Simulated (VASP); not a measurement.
Cr:

```
Cr
1.0
     2.58463   -1.64033    0.00000
     2.58463    1.64033    0.00000
    -1.87999    0.00000    3.58585
Cr
2
Cartesian
  0.0432 0.0000 0.5486
  3.2461 0.0000 3.0372
```

- Program: VASP 6.6.1
- Task: relaxation of cell and atoms
- Functional: PBE
- Potentials or basis: VASP PAW PBE potentials, release 64 (Cr_pv)
- Cutoff: 600 eV
- k mesh: 6 × 6 × 6
- Occupations: gaussian, width 0.1 eV
- Spin: no spin polarisation

At the start: pressure 370.3 GPa; volume 15.20 Å³/atom.

Task: How do energy, volume and symmetry change on relaxing?

Result: Over 58 steps the energy falls by 15087.2 meV/atom and the volume is 11.78 Å³/atom (-22.5 %); space group C2/m (No. 12, to 0.05 Å).

The path:
| step | energy change (eV) | largest force (eV/Å) | pressure (GPa) | volume (Å³) |
| --- | --- | --- | --- | --- |
| 1 | 0.0000 | 191.2065 | 370.28 | 30.41 |
| 3 | 78.1993 | 329.2848 | 16.47 | 86.40 |
| 5 | -22.6867 | 0.6889 | -41.24 | 55.65 |
| 7 | -26.7719 | 6.0205 | 7.64 | 39.42 |
| 9 | -27.6702 | 0.8762 | -21.15 | 42.15 |
| 11 | -27.7445 | 0.5368 | -16.15 | 41.41 |
| 13 | -28.4214 | 3.2568 | 5.23 | 32.60 |
| 15 | -28.7289 | 0.9185 | 3.36 | 29.66 |
| 17 | -28.8940 | 0.3027 | -11.62 | 30.71 |
| 19 | -29.0483 | 0.5474 | -6.80 | 28.89 |
| 21 | -29.0598 | 0.8622 | -3.97 | 28.24 |
| 23 | -29.2009 | 1.2445 | 5.00 | 25.59 |
| 25 | -29.2227 | 1.6700 | 12.83 | 24.29 |
| 27 | -29.2431 | 1.9237 | 20.37 | 23.20 |
| 29 | -29.3216 | 1.5498 | 26.44 | 22.27 |
| 31 | -29.5055 | 1.3083 | 14.31 | 23.06 |
| 33 | -29.6517 | 0.7828 | -18.82 | 26.81 |
| 35 | -29.7653 | 0.9612 | -10.40 | 25.38 |
| 37 | -29.7658 | 1.6263 | 0.82 | 24.48 |
| 39 | -29.9406 | 0.7486 | -2.62 | 24.32 |
| 41 | -29.9862 | 0.5938 | 2.96 | 23.56 |
| 43 | -30.0523 | 0.7858 | -0.41 | 23.71 |
| 45 | -30.0710 | 0.9459 | -2.53 | 24.12 |
| 47 | -30.1309 | 0.3761 | 0.07 | 23.62 |
| 49 | -30.1648 | 0.2476 | -0.02 | 23.59 |
| 51 | -30.1704 | 0.1673 | -0.08 | 23.59 |
| 53 | -30.1721 | 0.0822 | -0.12 | 23.59 |
| 55 | -30.1732 | 0.0771 | 0.30 | 23.55 |
| 57 | -30.1738 | 0.0565 | 0.58 | 23.52 |
| 58 | -30.1743 | 0.0220 | 0.03 | 23.57 |

Final structure:
```
Cr
1.0
     2.45327   -1.17658   -0.16958
     2.45327    1.17658   -0.16958
    -2.12607    0.00000    4.22920
Cr
2
Direct
  0.00095 0.00095 0.24993
  0.99905 0.99905 0.75007
```

Caveat: the k points lie up to 0.51 Å⁻¹ apart in the final cell; the volume moved by over 15 % at a fixed basis, so the end points are rough; the run has no spin polarisation.

Time and hardware: the PBE cell relaxation behind this (2 atoms in its input) took 23 min on one MPI rank of Intel Xeon Platinum 8259CL (Skylake/Cascade Lake). The command was `mpirun -np 1 vasp_std > vasp.out`. The host was shared with other jobs.
